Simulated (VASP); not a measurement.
# Zr5Cl (P4/mmm) in VASP: single point with PBE

Aim: the single point of Zr5Cl with PBE.

Program: VASP 6.6.1. These are calculated values, not measurements. Logs are shortened: lines on timing, memory, paths and dates and some standing lists are left out, and cuts for length are marked.

**1. The cell of the first run**

The structure is tetragonal, space group P4/mmm (No. 123). The conventional cell has a = 3.175 Å, b = 3.175 Å, c = 13.425 Å, α = 90.00°, β = 90.00°, γ = 90.00°. Zr (site symmetry 4mm) has 4 Cl at 3.13 Å and 8 Zr at 3.15 to 3.17 Å within 4.1 Å. Zr (site symmetry 4mm) has 12 Zr at 3.15 to 3.23 Å within 4.1 Å. Zr (site symmetry 4/mmm) has 12 Zr at 3.17 to 3.23 Å within 4.2 Å. Within 4.1 Å of Cl (site symmetry 4/mmm) lie 8 Zr at 3.13 Å and 4 Cl at 3.17 Å.

**2. Single point, PBE**

Contents of INCAR:

```
SYSTEM = Zr5Cl
  PREC = Accurate
  ENCUT = 500
  EDIFF = 1E-6
  ISMEAR = 0
  SIGMA = 0.2
  LREAL = .FALSE.
  LASPH = .TRUE.
  NELM = 120
  ALGO = Normal
  ISIF = 2
  LWAVE = .FALSE.
  LCHARG = .FALSE.
  GGA = PE
  NBANDS = 42
  GGA_COMPAT = .FALSE.
```

Contents of KPOINTS:

```
Automatic mesh
0
G
  5 5 2
  0 0 0
```

Contents of POSCAR:

```
Zr5Cl
1.0
    3.1746478101      0.0000000000      0.0000000000
    0.0000000000      3.1746478101      0.0000000000
    0.0000000000      0.0000000000     13.4253945995
Zr Cl
5 1
Direct
    0.5000000000      0.5000000000      0.1624596868
    0.0000000000      0.0000000000      0.3271873817
    0.5000000000      0.5000000000      0.5000000000
    0.5000000000      0.5000000000      0.8375403132
    0.0000000000      0.0000000000      0.6728126183
    0.0000000000      0.0000000000      0.0000000000
```

Potentials or basis: VASP PAW PBE potentials, release 64 (Zr_sv, Cl).

Run with:

```
cat potpaw_PBE.64/Zr_sv/POTCAR potpaw_PBE.64/Cl/POTCAR > POTCAR
mpirun -np 1 vasp_std > vasp.out
```

OUTCAR:

```text
SYSTEM = Zr5Cl
   PREC = Accurate
   ENCUT = 500
   EDIFF = 1E-6
   ISMEAR = 0
   LREAL = .FALSE.
   LASPH = .TRUE.
   NELM = 120
   ISIF = 2
   GGA = PE

 ion  position               nearest neighbor table
   1  0.500  0.500  0.162-   6 3.13   6 3.13   6 3.13   6 3.13   2 3.15   2 3.15   2 3.15   2 3.15

   2  0.000  0.000  0.327-   1 3.15   1 3.15   1 3.15   1 3.15   3 3.23   3 3.23   3 3.23   3 3.23

   3  0.500  0.500  0.500-   2 3.23   5 3.23   2 3.23   5 3.23   2 3.23   5 3.23   2 3.23   5 3.23

   4  0.500  0.500  0.838-   6 3.13   6 3.13   6 3.13   6 3.13   5 3.15   5 3.15   5 3.15   5 3.15

   5  0.000  0.000  0.673-   4 3.15   4 3.15   4 3.15   4 3.15   3 3.23   3 3.23   3 3.23   3 3.23

   6  0.000  0.000  0.000-   1 3.13   4 3.13   1 3.13   4 3.13   1 3.13   4 3.13   1 3.13   4 3.13

  LATTYP: Found a simple tetragonal cell.
 ALAT       =     3.1746478101
 C/A-ratio  =     4.2289398392

  Lattice vectors:

 A1 = (   3.1746478101,   0.0000000000,   0.0000000000)
 A2 = (   0.0000000000,   3.1746478101,   0.0000000000)
 A3 = (   0.0000000000,   0.0000000000,  13.4253945995)

Analysis of symmetry for initial positions (statically):
=====================================================================
 Subroutine PRICEL returns:
 Original cell was already a primitive cell.

 Routine SETGRP: Setting up the symmetry group for a
 simple tetragonal supercell.

 Subroutine GETGRP returns: Found 16 space group operations
 (whereof 16 operations were pure point group operations)
 out of a pool of 16 trial point group operations.

The static configuration has the point symmetry D_4h.

Analysis of symmetry for dynamics (positions and initial velocities):
=====================================================================
 Subroutine PRICEL returns:
 Original cell was already a primitive cell.

 Routine SETGRP: Setting up the symmetry group for a
 simple tetragonal supercell.

 Subroutine GETGRP returns: Found 16 space group operations
 (whereof 16 operations were pure point group operations)
 out of a pool of 16 trial point group operations.

The dynamic configuration has the point symmetry D_4h.

 Subroutine INISYM returns: Found 16 space group operations
 (whereof 16 operations are pure point group operations),
 and found     1 'primitive' translations

----------------------------------------------------------------------------------------

                                     Primitive cell

  volume of cell :     135.3063

  direct lattice vectors                    reciprocal lattice vectors
     3.174647810  0.000000000  0.000000000     0.314995571  0.000000000  0.000000000
     0.000000000  3.174647810  0.000000000     0.000000000  0.314995571  0.000000000
     0.000000000  0.000000000 13.425394600     0.000000000  0.000000000  0.074485706

  length of vectors
     3.174647810  3.174647810 13.425394600     0.314995571  0.314995571  0.074485706

  position of ions in fractional coordinates (direct lattice)
     0.500000000  0.500000000  0.162459687
     0.000000000  0.000000000  0.327187382
     0.500000000  0.500000000  0.500000000
     0.500000000  0.500000000  0.837540313
     0.000000000  0.000000000  0.672812618
     0.000000000  0.000000000  0.000000000

  ion indices of the primitive-cell ions
   primitive index   ion index
                 1           1
                 2           2
                 3           3
                 4           4
                 5           5
                 6           6

----------------------------------------------------------------------------------------

 KPOINTS: Automatic mesh

Automatic generation of k-mesh.
 Grid dimensions read from file:
 generate k-points for:    5    5    2

 Generating k-lattice:

  Cartesian coordinates                     Fractional coordinates (reciprocal lattice)
     0.062999114  0.000000000  0.000000000     0.200000000  0.000000000  0.000000000
     0.000000000  0.062999114  0.000000000     0.000000000  0.200000000  0.000000000
     0.000000000  0.000000000  0.037242853     0.000000000  0.000000000  0.500000000

  Length of vectors
     0.062999114  0.062999114  0.037242853

  Shift w.r.t. Gamma in fractional coordinates (k-lattice)
     0.000000000  0.000000000  0.000000000

 Subroutine IBZKPT returns following result:
 ===========================================

 Found     12 irreducible k-points:

 Following reciprocal coordinates:
            Coordinates               Weight
  0.000000  0.000000  0.000000      1.000000
  0.200000  0.000000  0.000000      4.000000
  0.400000  0.000000  0.000000      4.000000
  0.200000  0.200000  0.000000      4.000000
  0.400000  0.200000  0.000000      8.000000
  0.400000  0.400000  0.000000      4.000000
  0.000000  0.000000  0.500000      1.000000
  0.200000  0.000000  0.500000      4.000000
  0.400000  0.000000  0.500000      4.000000
  0.200000  0.200000  0.500000      4.000000
  0.400000  0.200000  0.500000      8.000000
  0.400000  0.400000  0.500000      4.000000
   k-points           NKPTS =     12   k-points in BZ     NKDIM =     12   number of bands    NBANDS=     42
   number of dos      NEDOS =    301   number of ions     NIONS =      6
   total plane-waves  NPLWV =  56448
   dimension x,y,z NGX =    24 NGY =   24 NGZ =   98
   dimension x,y,z NGXF=    48 NGYF=   48 NGZF=  196
   ions per type =               5   1
   NGX,Y,Z   is equivalent  to a cutoff of  12.57, 12.57, 12.14 a.u.
   NGXF,Y,Z  is equivalent  to a cutoff of  25.14, 25.14, 24.27 a.u.
 SYSTEM =  Zr5Cl
   PREC   = accura    normal or accurate (medium, high low for compatibility)
   ISTART =      0    job   : 0-new  1-cont  2-samecut
   ICHARG =      2    charge: 1-file 2-atom 10-const
   ISPIN  =      1    spin polarized calculation?
   LNONCOLLINEAR =      F non collinear calculations
   LSORBIT =      F    spin-orbit coupling
   LASPH  =      T    aspherical Exc in radial PAW
   ENCUT  =  500.0 eV  36.75 Ry    6.06 a.u.   5.79  5.79 24.48*2*pi/ulx,y,z
   NELM   =    120;   NELMIN=  2; NELMDL= -5     # of ELM steps
   EDIFF  = 0.1E-05   stopping-criterion for ELM
   LREAL  =      F    real-space projection
   EDIFFG = 0.1E-04   stopping-criterion for IOM
   NSW    =      0    number of steps for IOM
   IBRION =     -1    ionic relax: 0-MD 1-quasi-New 2-CG
   NFREE  =      0    steps in history (QN), initial steepest desc. (CG)
   ISIF   =      2    stress and relaxation
   ISYM   =      2    0-nonsym 1-usesym 2-fastsym
   POTIM  = 0.5000    time-step for ionic-motion
   TEBEG  =    0.0;   TEEND  =   0.0 temperature during run
   PSTRESS=    0.0 pullay stress
   NELECT =      67.0000    total number of electrons
   NUPDOWN=      -1.0000    fix difference up-down
   EMIN   =  10.00;   EMAX   =-10.00  energy-range for DOS
   EFERMI =   0.00;   METHOD = LEGACY
   ISMEAR =     0;   SIGMA  =   0.20  broadening in eV -4-tet -1-fermi 0-gaus
   EFERMI_NEDOS =   21; number of points for ismear=-14 and -15
   IALGO  =     38    algorithm
   IMIX   =      4    mixing-type and parameters
     AMIX     =   0.40;   BMIX     =  1.00
     AMIX_MAG =   1.60;   BMIX_MAG =  1.00
  volume/ion in A,a.u.               =      22.55       152.18
  Fermi-wavevector in a.u.,A,eV,Ry     =   1.295171  2.447518 22.823329  1.677467
  Thomas-Fermi vector in A             =   2.426707
   LORBIT       =      0    0 simple, 1 ext, 2 COOP (PROOUT), +10 PAW based schemes
   GGA     = PE    functional components
   LHFCALC =     F    Hartree Fock is set to
   AEXX    =    0.0000 exact exchange contribution
   IVDW    =     0    specifies the selected vdW correction
   LEPSILON=     F    determine dielectric tensor
   LRPA    =     F    only Hartree local field effects (RPA)
 non-spin polarized calculation
 Gauss-broadening in eV      SIGMA  =   0.20
  energy-cutoff  :      500.00
  volume of cell :      135.31
 maximum number of plane-waves:      3454
 NGX is ok and might be reduce to    24

 number of electron      67.0000001 magnetization

 Free energy of the ion-electron system (eV)
  ---------------------------------------------------
  ext. energy  EPLUGINS =         0.00000000
  ---------------------------------------------------
  free energy    TOTEN  =       -45.49752760 eV

  energy without entropy =      -45.35607356  energy(sigma->0) =      -45.42680058

 E-fermi :   8.8117     XC(G=0): -10.9003

 val. band max:        8.8070406374   @ k =   0.4000   0.2000   0.0000
 cond. band min:       8.8202377611   @ k =   0.2000   0.0000   0.0000
 fundamental gap:      0.0131971238
 Fermi energy:         8.8117404250

 k-point     1 :       0.0000    0.0000    0.0000
  band No.  band energies     occupation
      1     -40.3843      2.00000
      2     -40.3838      2.00000
      3     -39.7957      2.00000
      4     -39.7352      2.00000
      5     -39.6747      2.00000
      6     -18.6305      2.00000
[... 34 lines left out ...]
     41      10.9165      0.00000
     42      11.1785      0.00000

 k-point     2 :       0.2000    0.0000    0.0000
  band No.  band energies     occupation
      1     -40.3647      2.00000
      2     -40.3643      2.00000
      3     -39.7670      2.00000
      4     -39.7185      2.00000
      5     -39.6686      2.00000
      6     -18.6033      2.00000
[... 34 lines left out ...]
     41      10.4632      0.00000
     42      10.7078      0.00000

 k-point     3 :       0.4000    0.0000    0.0000
  band No.  band energies     occupation
      1     -40.3328      2.00000
      2     -40.3324      2.00000
      3     -39.7086      2.00000
      4     -39.6914      2.00000
      5     -39.6705      2.00000
      6     -18.6477      2.00000
[... 357 lines left out ...]
      4     -39.6737      2.00000
      5     -39.6563      2.00000
      6     -18.6093      2.00000
[... 34 lines left out ...]
     41      10.5852      0.00000
     42      11.0905      0.00000

 k-point    12 :       0.4000    0.4000    0.5000
  band No.  band energies     occupation
      1     -40.2863      2.00000
      2     -40.2860      2.00000
      3     -39.6492      2.00000
      4     -39.6448      2.00000
      5     -39.6366      2.00000
      6     -18.5703      2.00000
[... 34 lines left out ...]
     41      11.3102      0.00000
     42      11.9653      0.00000

------------------------ aborting loop because EDIFF is reached ----------------------------------------

  FORCE on cell =-STRESS in cart. coord.  units (eV):
  Direction    XX          YY          ZZ          XY          YZ          ZX
  --------------------------------------------------------------------------------------
  -------------------------------------------------------------------------------------
  Total       -0.1592270     -0.1592270     -0.0975051      0.0000000      0.0000000      0.0000000
  in kB       -1.8854250     -1.8854250     -1.1545682      0.0000000      0.0000000      0.0000000
  external PRESSURE =      -1.6418061 kB  Pullay stress =       0.0000000 kB

 VOLUME and BASIS-vectors are now :
 -----------------------------------------------------------------------------
  energy-cutoff  :      500.00
  volume of cell :      135.31
      direct lattice vectors                 reciprocal lattice vectors
     3.174647810  0.000000000  0.000000000     0.314995571  0.000000000  0.000000000
     0.000000000  3.174647810  0.000000000     0.000000000  0.314995571  0.000000000
     0.000000000  0.000000000 13.425394600     0.000000000  0.000000000  0.074485706

 POSITION                                       TOTAL-FORCE (eV/Angst)
 -----------------------------------------------------------------------------------
      1.58732      1.58732      2.18109        -0.000000      0.000000      0.017351
      0.00000      0.00000      4.39262        -0.000000     -0.000000     -0.006906
      1.58732      1.58732      6.71270        -0.000000     -0.000000      0.000000
      1.58732      1.58732     11.24431         0.000000      0.000000     -0.017351
      0.00000      0.00000      9.03277        -0.000000     -0.000000      0.006906
      0.00000      0.00000      0.00000        -0.000000     -0.000000      0.000000
 -----------------------------------------------------------------------------------
    total drift:                                0.000000     -0.000000      0.000000

  FREE ENERGIE OF THE ION-ELECTRON SYSTEM (eV)
  ---------------------------------------------------
  free  energy   TOTEN  =       -45.4975276042 eV

  energy  without entropy=      -45.3560735612  energy(sigma->0) =      -45.42680058
```

It took 72 s on 1 thread of Intel Xeon 8481C, shared host; peak memory 0.24 GiB.

What came out:

- Free energy: -45.4975 eV
- Pressure: -0.2 GPa
- Largest force: 0.017 eV/Å
- Band gap on the k mesh: zero (an odd number of electrons rules out a gap without spin polarisation)

Forces on the atoms (eV/Å):
```
Zr   0.000  0.000  0.017
Zr   0.000  0.000 -0.007
Zr   0.000  0.000  0.000
Zr   0.000  0.000 -0.017
Zr   0.000  0.000  0.007
Cl   0.000  0.000  0.000
```

Caveat: the k points lie up to 0.40 Å⁻¹ apart, too coarse for converged energies and pressures of a metal.
